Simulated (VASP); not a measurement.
## Ti3Te2Se: single point with PBE

Crystal: Ti3Te2Se.

```
Ti Te Se
1.0
     3.49696    0.00000    0.00000
     0.00000    3.49696    0.00000
     0.00000    0.00000   10.47719
Ti Te Se
3 2 1
Direct
  0.00000 0.00000 0.65715
  0.00000 0.00000 0.34478
  0.50000 0.50000 0.80406
  0.00000 0.00000 0.93216
  0.50000 0.50000 0.53263
  0.50000 0.50000 0.22922
```

| Quantity | Value |
| --- | --- |
| Program | VASP 6.6.1 |
| Task | single point |
| Functional | PBE |
| Potentials or basis | VASP PAW PBE potentials, release 64 (Ti_sv, Te, Se) |
| Cutoff | 500 eV |
| k mesh | 10 × 10 × 4 |
| Occupations | gaussian, width 0.1 eV |
| Spin | collinear spin |
| Starting moments | [0.0, 0.19, 0.0, 0.0, 0.0, 0.0] μB |

* Pressure: 0.0 GPa
* Largest force: 0.014 eV/Å
* Band gap on the k mesh: zero (filled and empty bands overlap)
* Net moment: 0.01 μB per cell
* Valence electrons inside the program's atomic spheres: Ti 10.28, 10.08, 10.25; Te 3.45, 3.48; Se 3.83

Forces in eV/Å, atoms in the order of the input:
```
Ti   0.000  0.000 -0.004
Ti   0.000  0.000  0.005
Ti   0.000  0.000  0.001
Te   0.000  0.000  0.014
Te   0.000  0.000 -0.007
Se   0.000  0.000 -0.010
```

Levels at points of the mesh, in eV from the Fermi level:
Spin up:
```csv
k point,band 23,band 24,band 25,band 26,band 27,band 28,band 29,band 30,band 31,band 32
"(0.00, 0.00, 0.00)",-1.61,-1.19,-1.14,-1.14,0.13,0.16,0.66,0.66,0.75,0.78
"(0.50, 0.00, 0.00)",-1.76,-1.75,-1.71,-0.84,-0.44,0.42,0.63,0.88,0.95,1.24
"(0.50, 0.50, 0.00)",-3.12,-1.57,-1.14,-1.14,-0.93,0.56,0.56,0.74,1.49,1.51
"(0.00, 0.00, 0.50)",-1.66,-1.19,-1.10,-1.10,0.14,0.16,0.51,0.67,0.67,0.78
"(0.50, 0.00, 0.50)",-1.75,-1.70,-1.61,-1.21,-0.27,0.40,0.67,0.74,0.92,1.27
"(0.50, 0.50, 0.50)",-3.16,-1.78,-1.14,-1.14,-0.75,0.55,0.55,0.98,1.44,1.51
```
Spin down:
| k point | band 24 | band 25 | band 26 | band 27 | band 28 | band 29 | band 30 | band 31 |
| --- | --- | --- | --- | --- | --- | --- | --- | --- |
| (0.00, 0.00, 0.00) | -1.17 | -1.14 | -1.14 | 0.13 | 0.16 | 0.66 | 0.66 | 0.75 |
| (0.50, 0.00, 0.00) | -1.75 | -1.71 | -0.84 | -0.44 | 0.43 | 0.63 | 0.88 | 0.95 |
| (0.50, 0.50, 0.00) | -1.57 | -1.14 | -1.14 | -0.92 | 0.57 | 0.57 | 0.74 | 1.49 |
| (0.00, 0.00, 0.50) | -1.18 | -1.10 | -1.10 | 0.14 | 0.16 | 0.52 | 0.67 | 0.67 |
| (0.50, 0.00, 0.50) | -1.70 | -1.61 | -1.21 | -0.26 | 0.41 | 0.68 | 0.74 | 0.92 |
| (0.50, 0.50, 0.50) | -1.78 | -1.14 | -1.14 | -0.75 | 0.55 | 0.55 | 0.98 | 1.44 |

Wall time 13 min on 1 thread of Intel Xeon 6975P-C, with other jobs on the host, peak memory 0.6 GiB.

Caveat: spin-orbit coupling is left out, which moves the levels of the heavy elements.
